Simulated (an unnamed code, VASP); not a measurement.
## Two plane-wave programs on KF

Contents of INCAR:

```
PREC = Accurate
ENCUT = 520
EDIFF = 1E-6
ISMEAR = 0
SIGMA = 0.1
LREAL = F
LASPH = T
NELM = 80
ALGO = Normal
ISIF = 2
LWAVE = F
LCHARG = T
GGA = PE
LELF = T
LVHAR = T
NBANDS = 42
```

Contents of KPOINTS:

```
regular mesh
0
Gamma
  4 2 2
```

Contents of POSCAR:

```
KF
1.0
    1.8686091655     -3.2365260143      0.0000000000
   -5.6058274967     -3.2365260142      0.0000000000
    0.0000000000      0.0000000000     -6.6004920042
K F
4 4
Direct
    0.5000000000      0.5000000000      0.5000000000
    0.0000000000      0.0000000000      0.5000000000
    0.0000000000      1.0000000000      0.0000000000
    0.5000000000      0.5000000000      0.0000000000
    1.0000000000      0.6666666667      0.2500000000
    0.5000000000      0.1666666667      0.2500000000
    0.5000000000      0.8333333333      0.7500000000
    1.0000000000      0.3333333333      0.7500000000
```

Input for the unnamed code:

```yaml
crystal:
  lattice:
    - [1.8686091655, -3.2365260143, 0.0]
    - [-5.6058274967, -3.2365260142, 0.0]
    - [0.0, 0.0, -6.6004920042]
  atoms:
    - { symbol: K, position: [0.5, 0.5, 0.5] }
    - { symbol: K, position: [0.0, 0.0, 0.5] }
    - { symbol: K, position: [0.0, 1.0, 0.0] }
    - { symbol: K, position: [0.5, 0.5, 0.0] }
    - { symbol: F, position: [1.0, 0.6666666667, 0.25] }
    - { symbol: F, position: [0.5, 0.1666666667, 0.25] }
    - { symbol: F, position: [0.5, 0.8333333333, 0.75] }
    - { symbol: F, position: [1.0, 0.3333333333, 0.75] }
basis:
  ecutwfc: 420
kpoints:
  mp_grid: { grid: [4, 2, 2] }
hamiltonian:
  xc: pbe
scf:
  occupations: { method: gaussian, width: 0.1 }
  lower_state_search: "off"
output:
  forces: true
  stress: true
  eigenvalues: true
```

Alike in both runs: task single point; functional PBE; k mesh 4 × 2 × 2; occupations gaussian, width 0.1 eV; no spin polarisation.

```csv
,VASP,unnamed code
version,VASP 6.6.1,unnamed code
potentials or method,"VASP PAW PBE potentials, release 64 (K_sv, F)","scalar-relativistic, plane waves, PAW"
plane-wave cutoff (eV),520,420
valence electrons in the cell,64,64
```

|  | VASP | unnamed code | unnamed code less VASP |
| --- | --- | --- | --- |
| gap on the k mesh at the Fermi level (eV) | 5.89 | 5.90 | +0.015 |
| least direct gap on the mesh (eV) | 5.89 | 5.90 | +0.015 |
| pressure (GPa) | 0.0 | 0.0 | -0.01 |

The k mesh is coarse, so the values compare programs but aren't converged.

Run times:

|  | unnamed code | VASP |
| --- | --- | --- |
| wall time | 3.6 s | not given |
| run on | 1 thread | 1 core |
| processor | Arm Neoverse V2 | Intel Xeon Platinum 8259CL (Skylake/Cascade Lake) |
| launch command | `dft run input.yaml --threads 1 --pin off --max-ram 2560MiB --backend cpu --events-out ev --progress --plain --runs-dir out` | `mpirun -np 1 vasp_std > vasp.out` |

Each time is that of a single run on a shared host, so it is rough. A time includes anything else that the run computed. The unnamed code was a development build. These times show the scale of the cost.
